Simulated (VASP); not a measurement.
# Fe (Fd-3m) in VASP: further runs, part 2 of 2

VASP 6.6.1. The steps go on from the part before.

### Step 4. Single point, LDA (volume scaled by 1.12)

The input, INCAR:

```
SYSTEM = Fe
ALGO     = Normal         ! electronic algorithm
EDIFF    = 1E-6           ! SCF threshold, eV
ENCUT    = 520            ! plane-wave cutoff, eV
ISIF     = 2              ! what is computed and relaxed
ISMEAR   = -1             ! smearing method
LASPH    = .TRUE.         ! aspherical terms in the spheres
LCHARG   = .FALSE.        ! write CHGCAR
LREAL    = .FALSE.        ! projectors in reciprocal space
LWAVE    = .FALSE.        ! write WAVECAR
NBANDS   = 15             ! bands
NELM     = 100            ! most SCF steps
PREC     = Accurate       ! precision mode
SIGMA    = 0.1            ! smearing width, eV
```

The input, KPOINTS:

```
k-points
0
G
  13 13 13
  0 0 0
```

The input, POSCAR:

```
Fe
1.0
    0.0000000000      2.4696419147      2.4696419147
    2.4696419147      0.0000000000      2.4696419147
    2.4696419147      2.4696419147      0.0000000000
Fe
2
Direct
    0.1250000000      0.1250000000      0.1250000000
    0.8750000000      0.8750000000      0.8750000000
```

Potentials or basis: VASP PAW LDA potentials, release 64 (Fe).

Launch:

```console
$ cat potpaw_LDA.64/Fe/POTCAR > POTCAR
$ mpirun -np 1 vasp_std > vasp.out
```

OUTCAR:

```text
SYSTEM = Fe
   EDIFF = 1E-6
   ENCUT = 520
   ISIF = 2
   ISMEAR = -1
   LASPH = .TRUE.
   LREAL = .FALSE.
   NELM = 100
   PREC = Accurate

 ion  position               nearest neighbor table
   1  0.125  0.125  0.125-   2 2.14   2 2.14   2 2.14   2 2.14
   2  0.875  0.875  0.875-   1 2.14   1 2.14   1 2.14   1 2.14

  LATTYP: Found a face centered cubic cell.
 ALAT       =     4.9392838294

  Lattice vectors:

 A1 = (   0.0000000000,   2.4696419147,   2.4696419147)
 A2 = (   2.4696419147,   0.0000000000,   2.4696419147)
 A3 = (   2.4696419147,   2.4696419147,   0.0000000000)

Analysis of symmetry for initial positions (statically):
=====================================================================
 Subroutine PRICEL returns:
 Original cell was already a primitive cell.

 Routine SETGRP: Setting up the symmetry group for a
 face centered cubic supercell.

 Subroutine GETGRP returns: Found 48 space group operations
 (whereof 12 operations were pure point group operations)
 out of a pool of 48 trial point group operations.

The static configuration has the point symmetry D_3d.
 The point group associated with its full space group is O_h .

Analysis of symmetry for dynamics (positions and initial velocities):
=====================================================================
 Subroutine PRICEL returns:
 Original cell was already a primitive cell.

 Routine SETGRP: Setting up the symmetry group for a
 face centered cubic supercell.

 Subroutine GETGRP returns: Found 48 space group operations
 (whereof 12 operations were pure point group operations)
 out of a pool of 48 trial point group operations.

The dynamic configuration has the point symmetry D_3d.
 The point group associated with its full space group is O_h .

 Subroutine INISYM returns: Found 48 space group operations
 (whereof 12 operations are pure point group operations),
 and found     1 'primitive' translations

----------------------------------------------------------------------------------------

                                     Primitive cell

  volume of cell :      30.1253

  direct lattice vectors                    reciprocal lattice vectors
     0.000000000  2.469641915  2.469641915    -0.202458501  0.202458501  0.202458501
     2.469641915  0.000000000  2.469641915     0.202458501 -0.202458501  0.202458501
     2.469641915  2.469641915  0.000000000     0.202458501  0.202458501 -0.202458501

  length of vectors
     3.492601090  3.492601090  3.492601090     0.350668410  0.350668410  0.350668410

  position of ions in fractional coordinates (direct lattice)
     0.125000000  0.125000000  0.125000000
     0.875000000  0.875000000  0.875000000

  ion indices of the primitive-cell ions
   primitive index   ion index
                 1           1
                 2           2

----------------------------------------------------------------------------------------

 KPOINTS: k-points

Automatic generation of k-mesh.
 Grid dimensions read from file:
 generate k-points for:   13   13   13

 Generating k-lattice:

  Cartesian coordinates                     Fractional coordinates (reciprocal lattice)
    -0.015573731  0.015573731  0.015573731     0.076923077  0.000000000  0.000000000
     0.015573731 -0.015573731  0.015573731     0.000000000  0.076923077  0.000000000
     0.015573731  0.015573731 -0.015573731     0.000000000  0.000000000  0.076923077

  Length of vectors
     0.026974493  0.026974493  0.026974493

  Shift w.r.t. Gamma in fractional coordinates (k-lattice)
     0.000000000  0.000000000  0.000000000

 Subroutine IBZKPT returns following result:
 ===========================================

 Found     84 irreducible k-points:

 Following reciprocal coordinates:
            Coordinates               Weight
  0.000000  0.000000  0.000000      1.000000
  0.076923  0.000000  0.000000      8.000000
  0.153846  0.000000  0.000000      8.000000
  0.230769  0.000000  0.000000      8.000000
  0.307692  0.000000  0.000000      8.000000
  0.384615  0.000000  0.000000      8.000000
[... 16 lines left out ...]
  0.384615  0.153846  0.000000     24.000000
  0.461538  0.153846  0.000000     24.000000
 [... further k-points ...]
   k-points           NKPTS =     84   k-points in BZ     NKDIM =     84   number of bands    NBANDS=     15
   number of dos      NEDOS =    301   number of ions     NIONS =      2
   total plane-waves  NPLWV =  21952
   dimension x,y,z NGX =    28 NGY =   28 NGZ =   28
   dimension x,y,z NGXF=    56 NGYF=   56 NGZF=   56
   ions per type =               2
   NGX,Y,Z   is equivalent  to a cutoff of  13.33, 13.33, 13.33 a.u.
   NGXF,Y,Z  is equivalent  to a cutoff of  26.66, 26.66, 26.66 a.u.
 SYSTEM =  Fe
   PREC   = accura    normal or accurate (medium, high low for compatibility)
   ISTART =      0    job   : 0-new  1-cont  2-samecut
   ICHARG =      2    charge: 1-file 2-atom 10-const
   ISPIN  =      1    spin polarized calculation?
   LNONCOLLINEAR =      F non collinear calculations
   LSORBIT =      F    spin-orbit coupling
   LASPH  =      T    aspherical Exc in radial PAW
   ENCUT  =  520.0 eV  38.22 Ry    6.18 a.u.   6.49  6.49  6.49*2*pi/ulx,y,z
   NELM   =    100;   NELMIN=  2; NELMDL= -5     # of ELM steps
   EDIFF  = 0.1E-05   stopping-criterion for ELM
   LREAL  =      F    real-space projection
   EDIFFG = 0.1E-04   stopping-criterion for IOM
   NSW    =      0    number of steps for IOM
   IBRION =     -1    ionic relax: 0-MD 1-quasi-New 2-CG
   NFREE  =      0    steps in history (QN), initial steepest desc. (CG)
   ISIF   =      2    stress and relaxation
   ISYM   =      2    0-nonsym 1-usesym 2-fastsym
   POTIM  = 0.5000    time-step for ionic-motion
   TEBEG  =    0.0;   TEEND  =   0.0 temperature during run
   PSTRESS=    0.0 pullay stress
   NELECT =      16.0000    total number of electrons
   NUPDOWN=      -1.0000    fix difference up-down
   EMIN   =  10.00;   EMAX   =-10.00  energy-range for DOS
   EFERMI =   0.00;   METHOD = LEGACY
   ISMEAR =    -1;   SIGMA  =   0.10  broadening in eV -4-tet -1-fermi 0-gaus
   EFERMI_NEDOS =   21; number of points for ismear=-14 and -15
   IALGO  =     38    algorithm
   IMIX   =      4    mixing-type and parameters
     AMIX     =   0.40;   BMIX     =  1.00
     AMIX_MAG =   1.60;   BMIX_MAG =  1.00
  volume/ion in A,a.u.               =      15.06       101.65
  Fermi-wavevector in a.u.,A,eV,Ry     =   1.325778  2.505357 23.914791  1.757688
  Thomas-Fermi vector in A             =   2.455214
   LORBIT       =      0    0 simple, 1 ext, 2 COOP (PROOUT), +10 PAW based schemes
   GGA     = CA    functional components
   LHFCALC =     F    Hartree Fock is set to
   AEXX    =    0.0000 exact exchange contribution
   IVDW    =     0    specifies the selected vdW correction
   LEPSILON=     F    determine dielectric tensor
   LRPA    =     F    only Hartree local field effects (RPA)
 non-spin polarized calculation
  energy-cutoff  :      520.00
  volume of cell :       30.13
 maximum number of plane-waves:       869
 NGX is ok and might be reduce to    28
   NGX = 13   NGY = 13   NGZ = 13

 number of electron      15.9999992 magnetization

 Free energy of the ion-electron system (eV)
  ---------------------------------------------------
  ext. energy  EPLUGINS =         0.00000000
  ---------------------------------------------------
  free energy    TOTEN  =       -16.10173903 eV

  energy without entropy =      -16.01405532  energy(sigma->0) =      -16.05789718

 E-fermi :   3.0415     XC(G=0): -11.5994

 val. band max:        3.0201869431   @ k =   0.3846   0.0000   0.0000
 cond. band min:       3.0418512261   @ k =   0.2308   0.2308   0.0000
 fundamental gap:      0.0216642830
 Fermi energy:         3.0415287701

 k-point     1 :       0.0000    0.0000    0.0000
  band No.  band energies     occupation
      1      -3.3855      2.00000
      2       0.4353      2.00000
      3       0.4353      2.00000
      4       0.7056      2.00000
      5       0.7056      2.00000
      6       0.7056      2.00000
      7       2.6474      1.96188
      8       2.6474      1.96188
      9       2.6474      1.96188
     10       4.1997      0.00002
     11       4.1997      0.00002
     12      16.9348      0.00000
     13      16.9348      0.00000
     14      16.9348      0.00000
[... 401 lines left out ...]
      2      -0.0505      2.00000
      3       0.6558      2.00000
      4       0.6990      2.00000
      5       0.9137      2.00000
      6       1.2884      2.00000
      7       1.9039      1.99998
      8       3.1474      0.51522
      9       3.1547      0.48776
     10       3.8828      0.00044
     11       4.2404      0.00001
     12       6.1928      0.00000
     13      11.5481      0.00000
     14      11.6666      0.00000
     15      14.7573      0.00000

 [... further k-points ...]
[... 5 lines left out ...]
  --------------------------------------------------------------------------------------
  -------------------------------------------------------------------------------------
  Total       -3.3138474     -3.3138474     -3.3138474      0.0000000      0.0000000      0.0000000
  in kB     -176.2426946   -176.2426946   -176.2426946      0.0000000      0.0000000      0.0000000
  external PRESSURE =    -176.2426946 kB  Pullay stress =       0.0000000 kB

 VOLUME and BASIS-vectors are now :
 -----------------------------------------------------------------------------
  energy-cutoff  :      520.00
  volume of cell :       30.13
      direct lattice vectors                 reciprocal lattice vectors
     0.000000000  2.469641915  2.469641915    -0.202458501  0.202458501  0.202458501
     2.469641915  0.000000000  2.469641915     0.202458501 -0.202458501  0.202458501
     2.469641915  2.469641915  0.000000000     0.202458501  0.202458501 -0.202458501

 POSITION                                       TOTAL-FORCE (eV/Angst)
 -----------------------------------------------------------------------------------
      0.61741      0.61741      0.61741        -0.000000     -0.000000     -0.000000
      4.32187      4.32187      4.32187         0.000000      0.000000      0.000000
 -----------------------------------------------------------------------------------
    total drift:                                0.000000     -0.000000     -0.000000

  FREE ENERGIE OF THE ION-ELECTRON SYSTEM (eV)
  ---------------------------------------------------
  free  energy   TOTEN  =       -16.1017390311 eV

  energy  without entropy=      -16.0140553238  energy(sigma->0) =      -16.05789718
```

Wall time 15 s (1 thread of Intel Xeon 6975P-C (Granite Rapids), shared host); peak memory 0.16 GiB.

What came out:

* Free energy: -16.1017 eV
* Pressure: -17.6 GPa
* Band gap on the k mesh: zero (band 8 reaches 3.39 eV, above the bottom of band 9 at 2.63 eV)

Caveat: the run has no spin polarisation. Spin polarisation is off, so any magnetic state and its effect on volume and gap are missing.

### Step 5. Summary

```csv
cell,gap on the mesh (eV),pressure (GPa)
"a = 3.363 Å, angles 60.0°, 2 atoms",none,-2.1
"a = 3.451 Å, angles 60.0°, 2 atoms",none,-13.5
"a = 3.493 Å, angles 60.0°, 2 atoms",none,-17.6
```

Alike in all rows: task single point; level LDA; potentials or basis VASP PAW LDA potentials, release 64 (Fe); no spin polarisation; k mesh 13 × 13 × 13; cutoff (eV) 520; smearing fermi-dirac 0.1 eV.

Caveats: the run has no spin polarisation.

Absolute energies hang on the potentials; compare differences alone.
